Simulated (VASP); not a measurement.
# Sn2As (I4/mmm) in VASP: single point with PBE

Aim: the single point of Sn2As with PBE.

All numbers are computed with VASP 6.6.1; they aren't measurements. Logs are shortened: lines on timing, memory, paths and dates and some standing lists are left out, and cuts for length are marked.

**1. The cell of the first run**

Symmetry: I4/mmm, No. 139, tetragonal system. Conventional cell: a = 4.527 Å, b = 4.527 Å, c = 7.425 Å, α = 90.00°, β = 90.00°, γ = 90.00°. Within 1.8 Å of Sn (site symmetry 4mm) lie 1 Sn at 1.38 Å. Within 4.0 Å of As (site symmetry 4/mmm) lie 10 Sn at 3.02 to 3.27 Å.

**2. Single point, PBE**

Contents of INCAR:

```
SYSTEM = Sn2As
ALGO = Normal ; EDIFF = 1E-6
ENCUT = 500 ; GGA = PE
GGA_COMPAT = .FALSE. ; ISIF = 2
ISMEAR = 0 ; LASPH = .TRUE.
LCHARG = .FALSE. ; LREAL = .FALSE.
LWAVE = .FALSE. ; NBANDS = 24
NELM = 120 ; PREC = Accurate
SIGMA = 0.1
```

Contents of KPOINTS:

```
k-points
0
G
  6 6 6
  0 0 0
```

Contents of POSCAR:

```
Sn2As
1.0
   -2.2635090307      2.2635090307      3.7123875618
    2.2635090307     -2.2635090307      3.7123875618
    2.2635090307      2.2635090307     -3.7123875618
Sn As
2 1
Direct
    0.5930000000      0.5930000000      0.0000000000
    0.4070000000      0.4070000000      0.0000000000
    0.0000000000      0.0000000000      0.0000000000
```

Potentials or basis: VASP PAW PBE potentials, release 64 (Sn_d, As).

The run is started by

```bash
$ cat potpaw_PBE.64/Sn_d/POTCAR potpaw_PBE.64/As/POTCAR > POTCAR
$ mpirun -np 1 vasp_std > vasp.out
```

OUTCAR:

```text
SYSTEM = Sn2As
   EDIFF = 1E-6
   ENCUT = 500
   GGA = PE
   ISIF = 2
   ISMEAR = 0
   LASPH = .TRUE.
   LREAL = .FALSE.
   NELM = 120
   PREC = Accurate

 ion  position               nearest neighbor table
   1  0.593  0.593  0.000-   2 1.38   3 3.02   3 3.27   3 3.27   3 3.27   3 3.27
   2  0.407  0.407  0.000-   1 1.38   3 3.02   3 3.27   3 3.27   3 3.27   3 3.27
   3  0.000  0.000  0.000-   1 3.02   2 3.02   1 3.27   2 3.27   1 3.27   1 3.27   1 3.27   2 3.27
                             2 3.27   2 3.27

 -----------------------------------------------------------------------------
|                                                                             |
|           W    W    AA    RRRRR   N    N  II  N    N   GGGG   !!!           |
|           W    W   A  A   R    R  NN   N  II  NN   N  G    G  !!!           |
|           W    W  A    A  R    R  N N  N  II  N N  N  G       !!!           |
|           W WW W  AAAAAA  RRRRR   N  N N  II  N  N N  G  GGG   !            |
|           WW  WW  A    A  R   R   N   NN  II  N   NN  G    G                |
|           W    W  A    A  R    R  N    N  II  N    N   GGGG   !!!           |
|                                                                             |
|     The distance between some ions is very small. Please check the          |
|     nearest-neighbor list in the OUTCAR file.                               |
|     I HOPE YOU KNOW WHAT YOU ARE DOING!                                     |
|                                                                             |
 -----------------------------------------------------------------------------

  LATTYP: Found a body centered tetragonal cell.
 ALAT       =     4.5270180614
 C/A-ratio  =     1.6401028277

  Lattice vectors:

 A1 = (  -2.2635090307,   2.2635090307,   3.7123875618)
 A2 = (   2.2635090307,  -2.2635090307,   3.7123875618)
 A3 = (   2.2635090307,   2.2635090307,  -3.7123875618)

Analysis of symmetry for initial positions (statically):
=====================================================================
 Subroutine PRICEL returns:
 Original cell was already a primitive cell.

 Routine SETGRP: Setting up the symmetry group for a
 body centered tetragonal supercell.

 Subroutine GETGRP returns: Found 16 space group operations
 (whereof 16 operations were pure point group operations)
 out of a pool of 16 trial point group operations.

The static configuration has the point symmetry D_4h.

Analysis of symmetry for dynamics (positions and initial velocities):
=====================================================================
 Subroutine PRICEL returns:
 Original cell was already a primitive cell.

 Routine SETGRP: Setting up the symmetry group for a
 body centered tetragonal supercell.

 Subroutine GETGRP returns: Found 16 space group operations
 (whereof 16 operations were pure point group operations)
 out of a pool of 16 trial point group operations.

The dynamic configuration has the point symmetry D_4h.

 Subroutine INISYM returns: Found 16 space group operations
 (whereof 16 operations are pure point group operations),
 and found     1 'primitive' translations

----------------------------------------------------------------------------------------

                                     Primitive cell

  volume of cell :      76.0813

  direct lattice vectors                    reciprocal lattice vectors
    -2.263509031  2.263509031  3.712387562     0.000000000  0.220895960  0.134684214
     2.263509031 -2.263509031  3.712387562     0.220895960  0.000000000  0.134684214
     2.263509031  2.263509031 -3.712387562     0.220895960  0.220895960  0.000000000

  length of vectors
     4.901914695  4.901914695  4.901914695     0.258717728  0.258717728  0.312394062

  position of ions in fractional coordinates (direct lattice)
     0.593000000  0.593000000  0.000000000
     0.407000000  0.407000000  0.000000000
     0.000000000  0.000000000  0.000000000

  ion indices of the primitive-cell ions
   primitive index   ion index
                 1           1
                 2           2
                 3           3

----------------------------------------------------------------------------------------

 KPOINTS: k-points

Automatic generation of k-mesh.
 Grid dimensions read from file:
 generate k-points for:    6    6    6

 Generating k-lattice:

  Cartesian coordinates                     Fractional coordinates (reciprocal lattice)
     0.000000000  0.036815993  0.022447369     0.166666667  0.000000000  0.000000000
     0.036815993  0.000000000  0.022447369     0.000000000  0.166666667  0.000000000
     0.036815993  0.036815993  0.000000000     0.000000000  0.000000000  0.166666667

  Length of vectors
     0.043119621  0.043119621  0.052065677

  Shift w.r.t. Gamma in fractional coordinates (k-lattice)
     0.000000000  0.000000000  0.000000000

 Subroutine IBZKPT returns following result:
 ===========================================

 Found     30 irreducible k-points:

 Following reciprocal coordinates:
            Coordinates               Weight
  0.000000  0.000000  0.000000      1.000000
  0.166667  0.000000 -0.000000      8.000000
  0.333333  0.000000 -0.000000      8.000000
  0.500000  0.000000  0.000000      4.000000
  0.166667  0.166667 -0.000000      8.000000
  0.333333  0.166667 -0.000000     16.000000
[... 16 lines left out ...]
 -0.333333 -0.333333  0.166667      8.000000
 -0.166667 -0.333333  0.166667      8.000000
 [... further k-points ...]
   k-points           NKPTS =     30   k-points in BZ     NKDIM =     30   number of bands    NBANDS=     24
   number of dos      NEDOS =    301   number of ions     NIONS =      3
   total plane-waves  NPLWV =  46656
   dimension x,y,z NGX =    36 NGY =   36 NGZ =   36
   dimension x,y,z NGXF=    72 NGYF=   72 NGZF=   72
   ions per type =               2   1
   NGX,Y,Z   is equivalent  to a cutoff of  12.21, 12.21, 12.21 a.u.
   NGXF,Y,Z  is equivalent  to a cutoff of  24.42, 24.42, 24.42 a.u.
 SYSTEM =  Sn2As
   PREC   = accura    normal or accurate (medium, high low for compatibility)
   ISTART =      0    job   : 0-new  1-cont  2-samecut
   ICHARG =      2    charge: 1-file 2-atom 10-const
   ISPIN  =      1    spin polarized calculation?
   LNONCOLLINEAR =      F non collinear calculations
   LSORBIT =      F    spin-orbit coupling
   LASPH  =      T    aspherical Exc in radial PAW
   ENCUT  =  500.0 eV  36.75 Ry    6.06 a.u.   8.94  8.94  8.94*2*pi/ulx,y,z
   NELM   =    120;   NELMIN=  2; NELMDL= -5     # of ELM steps
   EDIFF  = 0.1E-05   stopping-criterion for ELM
   LREAL  =      F    real-space projection
   EDIFFG = 0.1E-04   stopping-criterion for IOM
   NSW    =      0    number of steps for IOM
   IBRION =     -1    ionic relax: 0-MD 1-quasi-New 2-CG
   NFREE  =      0    steps in history (QN), initial steepest desc. (CG)
   ISIF   =      2    stress and relaxation
   ISYM   =      2    0-nonsym 1-usesym 2-fastsym
   POTIM  = 0.5000    time-step for ionic-motion
   TEBEG  =    0.0;   TEEND  =   0.0 temperature during run
   PSTRESS=    0.0 pullay stress
   NELECT =      33.0000    total number of electrons
   NUPDOWN=      -1.0000    fix difference up-down
   EMIN   =  10.00;   EMAX   =-10.00  energy-range for DOS
   EFERMI =   0.00;   METHOD = LEGACY
   ISMEAR =     0;   SIGMA  =   0.10  broadening in eV -4-tet -1-fermi 0-gaus
   EFERMI_NEDOS =   21; number of points for ismear=-14 and -15
   IALGO  =     38    algorithm
   IMIX   =      4    mixing-type and parameters
     AMIX     =   0.40;   BMIX     =  1.00
     AMIX_MAG =   1.60;   BMIX_MAG =  1.00
  volume/ion in A,a.u.               =      25.36       171.14
  Fermi-wavevector in a.u.,A,eV,Ry     =   1.239235  2.341814 20.894502  1.535703
  Thomas-Fermi vector in A             =   2.373726
   LORBIT       =      0    0 simple, 1 ext, 2 COOP (PROOUT), +10 PAW based schemes
   GGA     = PE    functional components
   LHFCALC =     F    Hartree Fock is set to
   AEXX    =    0.0000 exact exchange contribution
   IVDW    =     0    specifies the selected vdW correction
   LEPSILON=     F    determine dielectric tensor
   LRPA    =     F    only Hartree local field effects (RPA)
 non-spin polarized calculation
 Gauss-broadening in eV      SIGMA  =   0.10
  energy-cutoff  :      500.00
  volume of cell :       76.08
 maximum number of plane-waves:      1950
   NGX = 17   NGY = 17   NGZ = 17

 number of electron      32.9999995 magnetization

 Free energy of the ion-electron system (eV)
  ---------------------------------------------------
  ext. energy  EPLUGINS =         0.00000000
  ---------------------------------------------------
  free energy    TOTEN  =        30.83470273 eV

  energy without entropy =       30.84162297  energy(sigma->0) =       30.83816285

 E-fermi :   7.7531     XC(G=0):  -9.8891

 val. band max:        7.6948878241   @ k =  -0.3333  -0.3333   0.1667
 cond. band min:       7.7540627773   @ k =   0.1667   0.0000  -0.0000
 fundamental gap:      0.0591749532
 Fermi energy:         7.7530982830

 k-point     1 :       0.0000    0.0000    0.0000
  band No.  band energies     occupation
      1     -27.7095      2.00000
      2     -26.3749      2.00000
      3     -26.3749      2.00000
      4     -21.2229      2.00000
      5     -20.0215      2.00000
      6     -20.0182      2.00000
[... 16 lines left out ...]
     23      13.0467      0.00000
     24      13.3325      0.00000

 k-point     2 :       0.1667    0.0000   -0.0000
  band No.  band energies     occupation
      1     -27.7097      2.00000
      2     -26.3755      2.00000
      3     -26.3753      2.00000
      4     -21.2220      2.00000
      5     -20.0211      2.00000
      6     -20.0177      2.00000
[... 16 lines left out ...]
     23      14.2624      0.00000
     24      14.5101      0.00000

 k-point     3 :       0.3333    0.0000   -0.0000
  band No.  band energies     occupation
      1     -27.7102      2.00000
      2     -26.3766      2.00000
      3     -26.3761      2.00000
      4     -21.2203      2.00000
      5     -20.0203      2.00000
      6     -20.0167      2.00000
[... 16 lines left out ...]
     23      15.5865      0.00000
     24      16.1670      0.00000

 k-point     4 :       0.5000    0.0000    0.0000
  band No.  band energies     occupation
      1     -27.7104      2.00000
      2     -26.3772      2.00000
      3     -26.3765      2.00000
      4     -21.2194      2.00000
      5     -20.0199      2.00000
      6     -20.0163      2.00000
[... 16 lines left out ...]
     23      14.5668      0.00000
     24      14.8588      0.00000

 k-point     5 :       0.1667    0.1667   -0.0000
  band No.  band energies     occupation
      1     -27.7101      2.00000
      2     -26.3763      2.00000
      3     -26.3758      2.00000
      4     -21.2208      2.00000
      5     -20.0210      2.00000
      6     -20.0167      2.00000
[... 16 lines left out ...]
     23      14.7160      0.00000
     24      15.6691      0.00000

 k-point     6 :       0.3333    0.1667   -0.0000
  band No.  band energies     occupation
      1     -27.7104      2.00000
      2     -26.3770      2.00000
      3     -26.3767      2.00000
      4     -21.2194      2.00000
      5     -20.0198      2.00000
      6     -20.0163      2.00000
[... 16 lines left out ...]
     23      14.9566      0.00000
     24      16.1360      0.00000
[... 379 lines left out ...]
 k-point    21 :      -0.3333    0.5000    0.1667
  band No.  band energies     occupation
      1     -27.7109      2.00000
      2     -26.3783      2.00000
      3     -26.3767      2.00000
      4     -21.2183      2.00000
      5     -20.0208      2.00000
      6     -20.0148      2.00000
[... 16 lines left out ...]
     23      15.7439      0.00000
     24      16.5106      0.00000

 k-point    22 :      -0.1667    0.5000    0.1667
  band No.  band energies     occupation
      1     -27.7108      2.00000
      2     -26.3775      2.00000
      3     -26.3769      2.00000
      4     -21.2189      2.00000
      5     -20.0215      2.00000
      6     -20.0147      2.00000
[... 16 lines left out ...]
     23      14.6752      0.00000
     24      14.8557      0.00000

 k-point    23 :      -0.3333   -0.3333    0.1667
  band No.  band energies     occupation
      1     -27.7111      2.00000
      2     -26.3776      2.00000
      3     -26.3771      2.00000
      4     -21.2187      2.00000
      5     -20.0229      2.00000
      6     -20.0137      2.00000
[... 16 lines left out ...]
     23      15.1226      0.00000
     24      15.4154      0.00000

 k-point    24 :      -0.1667   -0.3333    0.1667
  band No.  band energies     occupation
      1     -27.7107      2.00000
      2     -26.3767      2.00000
      3     -26.3765      2.00000
      4     -21.2199      2.00000
      5     -20.0230      2.00000
      6     -20.0146      2.00000
[... 16 lines left out ...]
     23      14.8493      0.00000
     24      15.7210      0.00000

 [... further k-points ...]

------------------------ aborting loop because EDIFF is reached ----------------------------------------

  FORCE on cell =-STRESS in cart. coord.  units (eV):
  Direction    XX          YY          ZZ          XY          YZ          ZX
  --------------------------------------------------------------------------------------
  -------------------------------------------------------------------------------------
  Total        1.1155466      1.1155466    129.0304671      0.0000000      0.0000000      0.0000000
  in kB       23.4920295     23.4920295   2717.2217897      0.0000000      0.0000000      0.0000000
  external PRESSURE =     921.4019495 kB  Pullay stress =       0.0000000 kB

 VOLUME and BASIS-vectors are now :
 -----------------------------------------------------------------------------
  energy-cutoff  :      500.00
  volume of cell :       76.08
      direct lattice vectors                 reciprocal lattice vectors
    -2.263509031  2.263509031  3.712387562     0.000000000  0.220895960  0.134684214
     2.263509031 -2.263509031  3.712387562     0.220895960  0.000000000  0.134684214
     2.263509031  2.263509031 -3.712387562     0.220895960  0.220895960  0.000000000

 POSITION                                       TOTAL-FORCE (eV/Angst)
 -----------------------------------------------------------------------------------
      0.00000      0.00000      4.40289         0.000000      0.000000     91.633944
      0.00000      0.00000      3.02188        -0.000000     -0.000000    -91.633944
      0.00000      0.00000      0.00000        -0.000000     -0.000000     -0.000000
 -----------------------------------------------------------------------------------
    total drift:                               -0.000000     -0.000000      0.000000

  FREE ENERGIE OF THE ION-ELECTRON SYSTEM (eV)
  ---------------------------------------------------
  free  energy   TOTEN  =        30.8347027316 eV

  energy  without entropy=       30.8416229669  energy(sigma->0) =       30.83816285
```

Wall time 32 s (1 thread of Intel Xeon 8481C, shared host); peak memory 0.22 GiB.

Results:

```
Free energy            : 30.8347 eV
Pressure               : 92.1 GPa
Largest force          : 91.634 eV/Å
Band gap on the k mesh : zero (an odd number of electrons rules out a gap without spin polarisation)
```

Forces in eV/Å, atoms in the order of the input:
```
Sn    0.000   0.000  91.634
Sn    0.000   0.000 -91.634
As    0.000   0.000   0.000
```

Caveat: atoms lie so close that the PAW spheres overlap strongly, which falsifies energies and pressures; the stress differs along the axes, from 2 to 272 GPa; spin-orbit coupling is left out, which moves the levels of the heavy elements; forces of over 1 eV/Å act on the atoms, so gaps and moduli don't describe the material at rest.

The gap in the log of VASP goes by the Fermi energy; the results here count the filled bands.